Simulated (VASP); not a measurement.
Here is a VASP 6.6.1 calculation.

INCAR

```
  PREC = Accurate
  ENCUT = 400
  EDIFF = 1E-6
  ISMEAR = 0
  SIGMA = 0.05
  LREAL = False
  LASPH = True
  NELM = 120
  ALGO = Normal
  ISIF = 2
  LWAVE = False
  LCHARG = False
  LDIPOL = True
  IDIPOL = 3
  DIPOL = 0.5 0.5 0.387
  GGA = PE
  IVDW = 12
  NBANDS = 31
  GGA_COMPAT = False
  NELMDL = -8
```

KPOINTS

```
regular mesh
0
Gamma
  9 9 1
```

POSCAR

```
PtSe2
1.0
    3.7062873805      0.0000000000      0.0000000000
   -1.8531436902      3.2097390252      0.0000000000
    0.0000000000      0.0000000000     22.7998505344
Pt Se
2 4
Direct
    0.0000000000      0.0000000000      0.2554824921
    1.0000000000      1.0000000000      0.5177616355
    0.3333333333      0.6666666667      0.3135952693
    0.6666666667      0.3333333333      0.1973697149
    0.6666666667      0.3333333333      0.5758744126
    0.3333333333      0.6666666667      0.4596488583
```

Potentials or basis: VASP PAW PBE potentials, release 64 (Pt, Se).

Command:

```sh
$ cat potpaw_PBE.64/Pt/POTCAR potpaw_PBE.64/Se/POTCAR > POTCAR
$ mpirun -np 1 vasp_std > vasp.out
```

(1) Estimate the band gap on the k mesh.

(2) Predict the dispersion energy per atom.

(3) Predict the largest force.

Answers

(1) 0.66 eV (least direct gap 0.88 eV).

(2) -0.349 eV.

(3) 0.173 eV/Å.

Caveat: spin-orbit coupling is left out, which moves the levels of the heavy elements.

The PBE+D3(BJ) single point behind this (6 atoms in its input) needed 1.9 min of wall time on one MPI rank of Intel Xeon 8481C. The host was shared with other jobs.
